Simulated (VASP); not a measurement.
Input of a VASP 6.6.1 run:

The input INCAR:

```
SYSTEM = SiO2
PREC = Accurate
ENCUT = 600
EDIFF = 1E-6
ISMEAR = 0
SIGMA = 0.02
LREAL = .FALSE.
LASPH = .TRUE.
NELM = 120
ALGO = Normal
ISIF = 2
LWAVE = .FALSE.
LCHARG = .TRUE.
LELF = .TRUE.
LVHAR = .TRUE.
NBANDS = 44
GGA_COMPAT = .FALSE.
```

File KPOINTS:

```
regular mesh
0
G
  6 4 6
  0 0 0
```

POSCAR

```
SiO2
1.0
    5.0828485848      0.0000000000     -0.0233840809
    0.0000000000      8.4319902417      0.0000000000
   -2.5211088618      0.0000000000      4.4475571278
Si O
4 8
Direct
    0.6160443952      0.9386318226      0.3306155722
    0.3839556048      0.4386318226      0.6693844278
    0.2853864115      0.0638685489      0.6693062385
    0.7146135885      0.5638685489      0.3306937615
    0.9328207646      0.0286016827      0.4418602793
    0.0671792354      0.5286016827      0.5581397207
    0.3737673700      0.0012286398     -0.0000545331
    0.5090901392      0.4739196457      0.4419666892
    0.3393906151      0.2512506602      0.6787984146
    0.6262326300      0.5012286398      1.0000545331
    0.4909098608      0.9739196457      0.5580333108
    0.6606093849      0.7512506602      0.3212015854
```

Potentials or basis: VASP PAW LDA potentials, release 64 (Si, O).

Command:

```console
$ cat potpaw_LDA.64/Si/POTCAR potpaw_LDA.64/O/POTCAR > POTCAR
$ mpirun -np 1 vasp_std > vasp.out
```

Estimate the pressure.

-0.8 GPa.

Predict the largest force.

0.013 eV/Å.

Forces on the atoms (eV/Å):
```
Si  -0.009 -0.007  0.003
Si   0.009 -0.007 -0.003
Si  -0.010  0.007 -0.003
Si   0.010  0.007  0.003
O    0.003  0.006 -0.006
O   -0.003  0.006  0.006
O   -0.013  0.000  0.000
O   -0.003 -0.006 -0.006
O    0.000  0.000  0.003
O    0.013  0.000  0.000
O    0.003 -0.006  0.006
O    0.000  0.000 -0.003
```

The LDA single point behind this (12 atoms in its input) took 23 min (wall time) on one MPI rank of Intel Xeon 8259CL. The host was shared with other jobs.
